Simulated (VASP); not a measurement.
# TiO2 in VASP: a series of runs

Runs on TiO2. Level: PBE+D3(BJ). Tasks: single point.

Everything below comes from runs of VASP 6.6.1. Logs are shortened: lines on timing, memory, paths and dates and some standing lists are left out, and cuts for length are marked.

### 1 The cell of the first run

The cell holds a slab with vacuum, 3 atoms: a = 2.927 Å, b = 2.927 Å, c = 32.000 Å, α = 90.00°, β = 90.00°, γ = 120.00°.

### 2 Single point, PBE+D3(BJ)

Contents of INCAR:

```
  PREC = Accurate
  ENCUT = 520
  EDIFF = 1E-6
  ISMEAR = 0
  SIGMA = 0.02
  LREAL = False
  LASPH = True
  NELM = 120
  ALGO = Normal
  ISIF = 2
  LWAVE = False
  LCHARG = True
  LDIPOL = True
  IDIPOL = 3
  DIPOL = 0.5 0.5 0.500
  GGA = PE
  IVDW = 12
  LELF = True
  LVHAR = True
  LVACPOTAV = True
  NBANDS = 19
  GGA_COMPAT = False
  NELMDL = -8
```

Contents of KPOINTS:

```
regular mesh
0
Gamma
  9 9 1
```

Contents of POSCAR:

```
TiO2
1.0
    2.9270000000      0.0000000000      0.0000000000
   -1.4635000000      2.5348563569      0.0000000000
    0.0000000000      0.0000000000     32.0000000000
Ti O
1 2
Direct
    0.0000000000      0.0000000000      0.5000000000
    0.3333333333      0.6666666667      0.5309375000
    0.6666666667      0.3333333333      0.4690625000
```

Potentials or basis: VASP PAW PBE potentials, release 64 (Ti_sv, O).

Command:

```
$ cat potpaw_PBE.64/Ti_sv/POTCAR potpaw_PBE.64/O/POTCAR > POTCAR
$ mpirun -np 1 vasp_std > vasp.out
```

OUTCAR:

```text
PREC = Accurate
   ENCUT = 520
   EDIFF = 1E-6
   ISMEAR = 0
   LREAL = False
   LASPH = True
   NELM = 120
   ISIF = 2
   GGA = PE
   IVDW = 12
   NELMDL = -8
 IVDW          = 12

 ion  position               nearest neighbor table
   1  0.000  0.000  0.500-   2 1.96   3 1.96   3 1.96   2 1.96   3 1.96   2 1.96
   2  0.333  0.667  0.531-   1 1.96   1 1.96   1 1.96
   3  0.667  0.333  0.469-   1 1.96   1 1.96   1 1.96

  LATTYP: Found a hexagonal cell.
 ALAT       =     2.9270000000
 C/A-ratio  =    10.9326955928

  Lattice vectors:

 A1 = (   2.9270000000,   0.0000000000,   0.0000000000)
 A2 = (  -1.4635000000,   2.5348563569,   0.0000000000)
 A3 = (   0.0000000000,   0.0000000000,  32.0000000000)

Analysis of symmetry for initial positions (statically):
=====================================================================
 Subroutine PRICEL returns:
 Original cell was already a primitive cell.

 Routine SETGRP: Setting up the symmetry group for a
 hexagonal supercell.

 Subroutine GETGRP returns: Found 12 space group operations
 (whereof 12 operations were pure point group operations)
 out of a pool of 24 trial point group operations.

The static configuration has the point symmetry D_3d.

Analysis of symmetry for dynamics (positions and initial velocities):
=====================================================================
 Subroutine PRICEL returns:
 Original cell was already a primitive cell.

 Routine SETGRP: Setting up the symmetry group for a
 hexagonal supercell.

 Subroutine GETGRP returns: Found 12 space group operations
 (whereof 12 operations were pure point group operations)
 out of a pool of 24 trial point group operations.

The dynamic configuration has the point symmetry D_3d.

 Subroutine INISYM returns: Found 12 space group operations
 (whereof 12 operations are pure point group operations),
 and found     1 'primitive' translations

----------------------------------------------------------------------------------------

                                     Primitive cell

  volume of cell :     237.4248

  direct lattice vectors                    reciprocal lattice vectors
     2.927000000  0.000000000  0.000000000     0.341646737  0.197249836  0.000000000
    -1.463500000  2.534856357  0.000000000     0.000000000  0.394499671  0.000000000
     0.000000000  0.000000000 32.000000000     0.000000000  0.000000000  0.031250000

  length of vectors
     2.927000000  2.927000000 32.000000000     0.394499671  0.394499671  0.031250000

[... 77 lines left out ...]
   POTIM  = 0.5000    time-step for ionic-motion
   TEBEG  =    0.0;   TEEND  =   0.0 temperature during run
   PSTRESS=    0.0 pullay stress
   NELECT =      24.0000    total number of electrons
   NUPDOWN=      -1.0000    fix difference up-down
   EMIN   =  10.00;   EMAX   =-10.00  energy-range for DOS
   EFERMI =   0.00;   METHOD = LEGACY
   ISMEAR =     0;   SIGMA  =   0.02  broadening in eV -4-tet -1-fermi 0-gaus
   EFERMI_NEDOS =   21; number of points for ismear=-14 and -15
   IALGO  =     38    algorithm
   IMIX   =      4    mixing-type and parameters
     AMIX     =   0.40;   BMIX     =  1.00
     AMIX_MAG =   1.60;   BMIX_MAG =  1.00
  volume/ion in A,a.u.               =      79.14       534.07
  Fermi-wavevector in a.u.,A,eV,Ry     =   0.762611  1.441126  7.912821  0.581576
  Thomas-Fermi vector in A             =   1.862111
   LORBIT       =      0    0 simple, 1 ext, 2 COOP (PROOUT), +10 PAW based schemes
   GGA     = PE    functional components
   LHFCALC =     F    Hartree Fock is set to
   AEXX    =    0.0000 exact exchange contribution
   IVDW    =    12    specifies the selected vdW correction
   LEPSILON=     F    determine dielectric tensor
   LRPA    =     F    only Hartree local field effects (RPA)
 non-spin polarized calculation
 Gauss-broadening in eV      SIGMA  =   0.02
  energy-cutoff  :      520.00
  volume of cell :      237.42
 maximum number of plane-waves:      6515
 NGX is ok and might be reduce to    24
   NGX = 11   NGY = 11   NGZ =119

 dipolmoment           0.000000      0.000000      0.000000 electrons x Angstroem

 number of electron      23.9999990 magnetization

 dipolmoment           0.000000      0.000000     -0.000000 electrons x Angstroem

 Free energy of the ion-electron system (eV)
  ---------------------------------------------------
  ext. energy  EPLUGINS =         0.00000000
  ---------------------------------------------------
  free energy    TOTEN  =       -26.44590338 eV

  energy without entropy =      -26.44590338  energy(sigma->0) =      -26.44590338

 E-fermi :  -6.7299     XC(G=0):  -1.8317

 val. band max:       -6.8699261315   @ k =   0.2222   0.0000   0.0000
 cond. band min:      -3.9669105836   @ k =   0.0000   0.0000   0.0000
 fundamental gap:      2.9030155478
 Fermi energy:        -6.7299452307

 k-point     1 :       0.0000    0.0000    0.0000
  band No.  band energies     occupation
      1     -63.0028      2.00000
      2     -39.2786      2.00000
      3     -38.9596      2.00000
      4     -38.9596      2.00000
      5     -24.2853      2.00000
      6     -22.5121      2.00000
[... 241 lines left out ...]
      6     -22.9302      2.00000
[... 11 lines left out ...]
     18       7.3933      0.00000
     19       7.7658      0.00000

------------------------ aborting loop because EDIFF is reached ----------------------------------------

 vacuum level on the upper side and lower side of the slab       (xc-potential included)        -0.133        -0.133

 Edisp (eV)   -0.41923

 E8    (eV) :    -0.1749

  FORCE on cell =-STRESS in cart. coord.  units (eV):
  Direction    XX          YY          ZZ          XY          YZ          ZX
  --------------------------------------------------------------------------------------
  -------------------------------------------------------------------------------------
  Total       1.88128     1.88128     0.07106     0.00000     0.00000    -0.00000
  in kB      12.69517    12.69517     0.47952     0.00000     0.00000    -0.00000
  external pressure =        8.62 kB  Pullay stress =        0.00 kB

 VOLUME and BASIS-vectors are now :
 -----------------------------------------------------------------------------
  energy-cutoff  :      520.00
  volume of cell :      237.42
      direct lattice vectors                 reciprocal lattice vectors
     2.927000000  0.000000000  0.000000000     0.341646737  0.197249836  0.000000000
    -1.463500000  2.534856357  0.000000000     0.000000000  0.394499671  0.000000000
     0.000000000  0.000000000 32.000000000     0.000000000  0.000000000  0.031250000

 POSITION                                       TOTAL-FORCE (eV/Angst)
 -----------------------------------------------------------------------------------
      0.00000      0.00000     16.00000        -0.000000      0.000000     -0.000000
     -0.00000      1.68990     16.99000         0.000000     -0.000000      0.061826
      1.46350      0.84495     15.01000        -0.000000      0.000000     -0.061826
 -----------------------------------------------------------------------------------
    total drift:                               -0.000000      0.000000      0.000000

  FREE ENERGIE OF THE ION-ELECTRON SYSTEM (eV)
  ---------------------------------------------------
  free  energy   TOTEN  =       -26.8651348687 eV

  energy  without entropy=      -26.8651348687  energy(sigma->0) =      -26.86513487

 vacuum level on the upper side and lower side of the slab         1.637         1.637
```

Wall time 64 s (1 thread of Intel Xeon 6975P-C (Granite Rapids), shared host); peak memory 0.37 GiB.

What came out:

```yaml
Free_energy: -26.8651 eV
Largest_force: 0.062 eV/Å
Band_gap_on_the_k_mesh: 2.90 eV (least direct gap 2.96 eV)
Dispersion_energy_per_atom: -0.140 eV
Ionisation_potential_of_the_upper_face: 8.51 eV
```

Forces on the atoms (eV/Å):
```
Ti   0.000  0.000  0.000
O    0.000  0.000  0.062
O    0.000  0.000 -0.062
```

### 3 Single point, PBE+D3(BJ)

Contents of INCAR:

```
PREC     = Accurate       # precision mode
ENCUT    = 520            # plane-wave cutoff, eV
EDIFF    = 1E-6           # SCF threshold, eV
ISMEAR   = 0              # smearing method
SIGMA    = 0.02           # smearing width, eV
LREAL    = F              # projectors in reciprocal space
LASPH    = T              # aspherical terms in the spheres
NELM     = 120            # most SCF steps
ALGO     = Normal         # electronic algorithm
ISIF     = 2              # what is computed and relaxed
LWAVE    = F              # write WAVECAR
LCHARG   = F              # write CHGCAR
LDIPOL   = T            
IDIPOL   = 3            
DIPOL    = 0.5 0.5 0.500
GGA      = PE             # functional
IVDW     = 12             # dispersion correction
NBANDS   = 19             # bands
GGA_COMPAT= F            
NELMDL   = -8
```

KPOINTS is that of step 2.

Contents of POSCAR:

```
TiO2
1.0
    2.9270000000      0.0000000000      0.0000000000
   -1.4635000000      2.5348563569      0.0000000000
    0.0000000000      0.0000000000     32.0000000000
Ti O
1 2
Direct
    0.0000000000      0.0000000000      0.5000000000
    0.3333333333      0.6666666667      0.5322500000
    0.6666666667      0.3333333333      0.4677500000
```

Potentials or basis: VASP PAW PBE potentials, release 64 (Ti_sv, O).

Command:

```
$ cat potpaw_PBE.64/Ti_sv/POTCAR potpaw_PBE.64/O/POTCAR > POTCAR
$ mpirun -np 1 vasp_std > vasp.out
```

OUTCAR:

```text
PREC = Accurate
   ENCUT = 520
   EDIFF = 1E-6
   ISMEAR = 0
   LREAL = F
   LASPH = T
   NELM = 120
   ISIF = 2
   GGA = PE
   IVDW = 12
   NELMDL = -8
 IVDW          = 12

 ion  position               nearest neighbor table
   1  0.000  0.000  0.500-   2 1.98   3 1.98   3 1.98   2 1.98   3 1.98   2 1.98
   2  0.333  0.667  0.532-   1 1.98   1 1.98   1 1.98
   3  0.667  0.333  0.468-   1 1.98   1 1.98   1 1.98

  LATTYP: Found a hexagonal cell.
 ALAT       =     2.9270000000
 C/A-ratio  =    10.9326955928

  Lattice vectors:

 A1 = (   2.9270000000,   0.0000000000,   0.0000000000)
 A2 = (  -1.4635000000,   2.5348563569,   0.0000000000)
 A3 = (   0.0000000000,   0.0000000000,  32.0000000000)

Analysis of symmetry for initial positions (statically):
=====================================================================
 Subroutine PRICEL returns:
 Original cell was already a primitive cell.

 Routine SETGRP: Setting up the symmetry group for a
 hexagonal supercell.

 Subroutine GETGRP returns: Found 12 space group operations
 (whereof 12 operations were pure point group operations)
 out of a pool of 24 trial point group operations.

The static configuration has the point symmetry D_3d.

Analysis of symmetry for dynamics (positions and initial velocities):
=====================================================================
 Subroutine PRICEL returns:
 Original cell was already a primitive cell.

 Routine SETGRP: Setting up the symmetry group for a
 hexagonal supercell.

 Subroutine GETGRP returns: Found 12 space group operations
 (whereof 12 operations were pure point group operations)
 out of a pool of 24 trial point group operations.

The dynamic configuration has the point symmetry D_3d.

 Subroutine INISYM returns: Found 12 space group operations
 (whereof 12 operations are pure point group operations),
 and found     1 'primitive' translations

----------------------------------------------------------------------------------------

                                     Primitive cell

  volume of cell :     237.4248

  direct lattice vectors                    reciprocal lattice vectors
     2.927000000  0.000000000  0.000000000     0.341646737  0.197249836  0.000000000
    -1.463500000  2.534856357  0.000000000     0.000000000  0.394499671  0.000000000
     0.000000000  0.000000000 32.000000000     0.000000000  0.000000000  0.031250000

  length of vectors
     2.927000000  2.927000000 32.000000000     0.394499671  0.394499671  0.031250000

  position of ions in fractional coordinates (direct lattice)
     0.000000000  0.000000000  0.500000000
     0.333333333  0.666666667  0.532250000
     0.666666667  0.333333333  0.467750000

  ion indices of the primitive-cell ions
   primitive index   ion index
                 1           1
                 2           2
                 3           3

----------------------------------------------------------------------------------------

 KPOINTS: regular mesh
[... 28 lines left out ...]
  0.333333 -0.000000  0.000000      6.000000
  0.444444  0.000000  0.000000      6.000000
  0.111111  0.111111  0.000000      6.000000
  0.222222  0.111111  0.000000     12.000000
  0.333333  0.111111  0.000000     12.000000
  0.444444  0.111111  0.000000      6.000000
  0.222222  0.222222  0.000000      6.000000
  0.333333  0.222222  0.000000     12.000000
  0.333333  0.333333  0.000000      2.000000
   k-points           NKPTS =     12   k-points in BZ     NKDIM =     12   number of bands    NBANDS=     19
   number of dos      NEDOS =    301   number of ions     NIONS =      3
   total plane-waves  NPLWV = 138240
   dimension x,y,z NGX =    24 NGY =   24 NGZ =  240
   dimension x,y,z NGXF=    48 NGYF=   48 NGZF=  480
   ions per type =               1   2
   NGX,Y,Z   is equivalent  to a cutoff of  13.63, 13.63, 12.47 a.u.
   NGXF,Y,Z  is equivalent  to a cutoff of  27.26, 27.26, 24.94 a.u.
 SYSTEM =  unknown system
   PREC   = accura    normal or accurate (medium, high low for compatibility)
   ISTART =      0    job   : 0-new  1-cont  2-samecut
   ICHARG =      2    charge: 1-file 2-atom 10-const
   ISPIN  =      1    spin polarized calculation?
   LNONCOLLINEAR =      F non collinear calculations
   LSORBIT =      F    spin-orbit coupling
   LASPH  =      T    aspherical Exc in radial PAW
   ENCUT  =  520.0 eV  38.22 Ry    6.18 a.u.   5.44  5.44 59.50*2*pi/ulx,y,z
   NELM   =    120;   NELMIN=  2; NELMDL= -8     # of ELM steps
   EDIFF  = 0.1E-05   stopping-criterion for ELM
   LREAL  =      F    real-space projection
   EDIFFG = 0.1E-04   stopping-criterion for IOM
   NSW    =      0    number of steps for IOM
   IBRION =     -1    ionic relax: 0-MD 1-quasi-New 2-CG
   NFREE  =      0    steps in history (QN), initial steepest desc. (CG)
   ISIF   =      2    stress and relaxation
   ISYM   =      2    0-nonsym 1-usesym 2-fastsym
   POTIM  = 0.5000    time-step for ionic-motion
   TEBEG  =    0.0;   TEEND  =   0.0 temperature during run
   PSTRESS=    0.0 pullay stress
   NELECT =      24.0000    total number of electrons
   NUPDOWN=      -1.0000    fix difference up-down
   EMIN   =  10.00;   EMAX   =-10.00  energy-range for DOS
   EFERMI =   0.00;   METHOD = LEGACY
   ISMEAR =     0;   SIGMA  =   0.02  broadening in eV -4-tet -1-fermi 0-gaus
   EFERMI_NEDOS =   21; number of points for ismear=-14 and -15
   IALGO  =     38    algorithm
   IMIX   =      4    mixing-type and parameters
     AMIX     =   0.40;   BMIX     =  1.00
     AMIX_MAG =   1.60;   BMIX_MAG =  1.00
  volume/ion in A,a.u.               =      79.14       534.07
  Fermi-wavevector in a.u.,A,eV,Ry     =   0.762611  1.441126  7.912821  0.581576
  Thomas-Fermi vector in A             =   1.862111
   LORBIT       =      0    0 simple, 1 ext, 2 COOP (PROOUT), +10 PAW based schemes
   GGA     = PE    functional components
   LHFCALC =     F    Hartree Fock is set to
   AEXX    =    0.0000 exact exchange contribution
   IVDW    =    12    specifies the selected vdW correction
   LEPSILON=     F    determine dielectric tensor
   LRPA    =     F    only Hartree local field effects (RPA)
 non-spin polarized calculation
 Gauss-broadening in eV      SIGMA  =   0.02
  energy-cutoff  :      520.00
  volume of cell :      237.42
 maximum number of plane-waves:      6515
 NGX is ok and might be reduce to    24
   NGX = 11   NGY = 11   NGZ =119

 dipolmoment           0.000000      0.000000      0.000000 electrons x Angstroem

 number of electron      23.9999996 magnetization

 dipolmoment           0.000000      0.000000     -0.000000 electrons x Angstroem

 Free energy of the ion-electron system (eV)
  ---------------------------------------------------
  ext. energy  EPLUGINS =         0.00000000
  ---------------------------------------------------
  free energy    TOTEN  =       -26.41664654 eV

  energy without entropy =      -26.41664654  energy(sigma->0) =      -26.41664654

 E-fermi :  -6.8334     XC(G=0):  -1.8461

 val. band max:       -6.9937563385   @ k =   0.2222   0.0000   0.0000
 cond. band min:      -4.1380895730   @ k =   0.0000   0.0000   0.0000
 fundamental gap:      2.8556667655
 Fermi energy:        -6.8333637038

 k-point     1 :       0.0000    0.0000    0.0000
  band No.  band energies     occupation
      1     -63.1832      2.00000
      2     -39.4399      2.00000
      3     -39.1361      2.00000
      4     -39.1361      2.00000
      5     -24.2513      2.00000
      6     -22.6561      2.00000
[... 241 lines left out ...]
      6     -22.9784      2.00000
[... 11 lines left out ...]
     18       7.4519      0.00000
     19       7.7640      0.00000

------------------------ aborting loop because EDIFF is reached ----------------------------------------

 vacuum level on the upper side and lower side of the slab       (xc-potential included)        -0.007        -0.007

 Edisp (eV)   -0.41745

 E8    (eV) :    -0.1743

  FORCE on cell =-STRESS in cart. coord.  units (eV):
  Direction    XX          YY          ZZ          XY          YZ          ZX
  --------------------------------------------------------------------------------------
  -------------------------------------------------------------------------------------
  Total       0.87677     0.87677    -1.68447    -0.00000     0.00000    -0.00000
  in kB       5.91657     5.91657   -11.36704    -0.00000     0.00000    -0.00000
  external pressure =        0.16 kB  Pullay stress =        0.00 kB

 VOLUME and BASIS-vectors are now :
 -----------------------------------------------------------------------------
  energy-cutoff  :      520.00
  volume of cell :      237.42
      direct lattice vectors                 reciprocal lattice vectors
     2.927000000  0.000000000  0.000000000     0.341646737  0.197249836  0.000000000
    -1.463500000  2.534856357  0.000000000     0.000000000  0.394499671  0.000000000
     0.000000000  0.000000000 32.000000000     0.000000000  0.000000000  0.031250000

 POSITION                                       TOTAL-FORCE (eV/Angst)
 -----------------------------------------------------------------------------------
      0.00000      0.00000     16.00000        -0.000000      0.000000      0.000000
     -0.00000      1.68990     17.03200        -0.000000      0.000000     -0.791606
      1.46350      0.84495     14.96800         0.000000      0.000000      0.791606
 -----------------------------------------------------------------------------------
    total drift:                               -0.000000      0.000000      0.000000

  FREE ENERGIE OF THE ION-ELECTRON SYSTEM (eV)
  ---------------------------------------------------
  free  energy   TOTEN  =       -26.8340972757 eV

  energy  without entropy=      -26.8340972757  energy(sigma->0) =      -26.83409728

 vacuum level on the upper side and lower side of the slab         1.650         1.650
```

It took 70 s on 1 thread of Intel Xeon 6975P-C (Granite Rapids), shared host; peak memory 0.38 GiB.

What came out:

```
Free energy                : -26.8341 eV
Largest force              : 0.792 eV/Å
Band gap on the k mesh     : 2.86 eV (least direct gap 2.86 eV)
Dispersion energy per atom : -0.139 eV
```

Forces on the atoms (eV/Å):
```
Ti   0.000  0.000  0.000
O    0.000  0.000 -0.792
O    0.000  0.000  0.792
```

Levels at points of the mesh, in eV from the valence-band top:
```csv
k point,band 9,band 10,band 11,band 12,band 13,band 14,band 15,band 16
"(0.00, 0.00, 0.00)",-3.20,-0.59,-0.01,-0.01,2.86,2.86,4.38,6.78
```

(Continued in part 2 of 2.)
